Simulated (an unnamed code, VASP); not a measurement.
## Sc2BP3 in VASP and in the unnamed code

Contents of INCAR:

```
PREC = Accurate ; ENCUT = 600
EDIFF = 1E-7 ; ISMEAR = 0
SIGMA = 0.1 ; LREAL = False
LASPH = True ; NELM = 80
ALGO = Normal ; ISIF = 3
LWAVE = False ; LCHARG = False
GGA = PE ; IBRION = 2
NSW = 90 ; EDIFFG = -0.04
```

Contents of KPOINTS:

```
regular mesh
0
Gamma
  6 6 4
```

The input POSCAR:

```
Sc2BP3
1.0
    5.5264120200      0.0000000000      0.0000000000
   -2.7632060100      4.7860132000      0.0000000000
    0.0000000000      0.0000000000      4.2525700000
Sc B P
2 1 3
Direct
    0.6666666700      0.3333333300      0.0000000000
    0.3333333300      0.6666666700      0.0000000000
    0.0000000000      0.0000000000      0.0000000000
    0.0000000000      0.5000000000      0.5000000000
    0.5000000000      0.5000000000      0.5000000000
    0.5000000000      0.0000000000      0.5000000000
```

Input for the unnamed code:

```yaml
crystal:
  lattice:
    - [5.52641202, 0.0, 0.0]
    - [-2.76320601, 4.7860132, 0.0]
    - [0.0, 0.0, 4.25257]
  atoms:
    - { symbol: Sc, position: [0.66666667, 0.33333333, 0.0] }
    - { symbol: Sc, position: [0.33333333, 0.66666667, 0.0] }
    - { symbol: B, position: [0.0, 0.0, 0.0] }
    - { symbol: P, position: [0.0, 0.5, 0.5] }
    - { symbol: P, position: [0.5, 0.5, 0.5] }
    - { symbol: P, position: [0.5, 0.0, 0.5] }
basis:
  ecutwfc: 420
kpoints:
  mp_grid: { grid: [6, 6, 4] }
hamiltonian:
  xc: pbe
scf:
  occupations: { method: gaussian, width: 0.1 }
  lower_state_search: "off"
output:
  forces: true
  stress: true
  eigenvalues: true
relax:
  adjacent_minimum: "off"
  f_tol: 0.04
  max_steps: 70
  cell: { stress_tol: 0.4 }
```

Change from the starting cell: species swapped into the LaMn2Ni3 type (P6/mmm, No. 191).

Alike in both runs: task relaxation of cell and atoms; functional PBE; k mesh 6 × 6 × 4; occupations gaussian, width 0.1 eV; no spin polarisation.

```csv
,VASP,unnamed code
version,VASP 6.6.1,unnamed code
potentials or method,"VASP PAW PBE potentials, release 64 (Sc_sv, B, P)","scalar-relativistic, plane waves, PAW"
plane-wave cutoff (eV),600,420
valence electrons in the cell,40,40
```

```tsv
	VASP	unnamed code	unnamed code less VASP
gap on the k mesh at the Fermi level, each at its own relaxed structure (eV)	none	none	-
relaxed volume (Å³/atom)	16.43	16.42	-0.009
relaxed length of the cell vector where the two differ most in proportion (Å)	4.512	4.503	-0.0095
```

A gap of «none» marks a metal or a gap that the smearing closes.

The k mesh is coarse, so the values compare programs but aren't converged.

How long it took:

- unnamed code: 13 s of wall time on 1 thread of an Intel Xeon 6975P-C (Granite Rapids), started by `dft run input.yaml --threads 1 --pin off --max-ram 2560MiB --backend cpu --events-out ev --progress --plain --runs-dir out`.

Each time is that of a single run on a shared host, so it is rough. The unnamed code's time covers its whole relaxation, of 6 steps. The unnamed code was a development build.
